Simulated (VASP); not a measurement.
## NaLaMnMoO6: single point with RPBE

NaLaMnMoO6:

```
Na La Mn Mo O
1.0
     0.00000    3.89728    3.89728
     3.89728    0.00000    3.89728
     3.89728    3.89728    0.00000
Na La Mn Mo O
1 1 1 1 6
Direct
  0.25000 0.25000 0.25000
  0.75000 0.75000 0.75000
  0.50000 0.50000 0.50000
  0.00000 0.00000 0.00000
  0.74709 0.25291 0.25291
  0.25291 0.25291 0.74709
  0.25291 0.74709 0.25291
  0.74709 0.25291 0.74709
  0.74709 0.74709 0.25291
  0.25291 0.74709 0.74709
```

| Property | Result |
| --- | --- |
| Program | VASP 6.6.1 |
| Task | single point |
| Functional | RPBE |
| Potentials or basis | VASP PAW PBE potentials, release 64 (Na_pv, La, Mn_pv, Mo_sv, O) |
| Cutoff | 520 eV |
| k mesh | 5 × 5 × 5 |
| Occupations | fermi-dirac, width 0.05 eV |
| Spin | collinear spin, ferromagnetic start |
| Starting moments | [0.0, 0.0, 4.0, 1.0, 0.0, 0.0, 0.0, 0.0, 0.0, 0.0] μB |

| Quantity | Value |
| --- | --- |
| Pressure | -2.1 GPa |
| Largest force | 0.459 eV/Å |
| Net moment | 0.00 μB per cell |
| Valence electrons inside the program's atomic spheres | Na 6.00; La 8.37; Mn 11.75; Mo 12.30; O 5.03 |

Forces in eV/Å, atoms in the order of the input:
```
Na   0.000  0.000  0.000
La   0.000  0.000  0.000
Mn   0.000  0.000  0.000
Mo   0.000  0.000  0.000
O   -0.459  0.000  0.000
O    0.000  0.000 -0.459
O    0.000 -0.459  0.000
O    0.000  0.459  0.000
O    0.000  0.000  0.459
O    0.459  0.000  0.000
```

Levels at points of the mesh, in eV from the Fermi level:
Spin up:
```tsv
k point	band 37	band 38	band 39	band 40	band 41	band 42	band 43	band 44	band 45	band 46
(0.00, 0.00, 0.00)	-2.21	-2.21	-1.52	-1.52	-1.52	0.79	0.79	1.17	1.17	1.17
```
Spin down:
| k point | band 39 | band 40 | band 41 | band 42 | band 43 | band 44 |
| --- | --- | --- | --- | --- | --- | --- |
| (0.00, 0.00, 0.00) | -1.52 | -1.52 | -1.52 | 0.79 | 0.79 | 1.17 |

Run time: 7 min on 1 thread of Intel Xeon 8481C (shared host), peak memory 0.4 GiB.

Caveat: the moments typed at the start vanished in this run; the PAW data sets were made with another functional, which shifts forces and pressure a little; spin-orbit coupling is left out, which moves the levels of the heavy elements; semilocal functionals often make such compounds metallic where correlation or magnetic order opens a gap, which also shifts bond lengths. With open d or f shells a metallic result of RPBE can be an artefact of self-interaction; +U or a hybrid may open a gap.
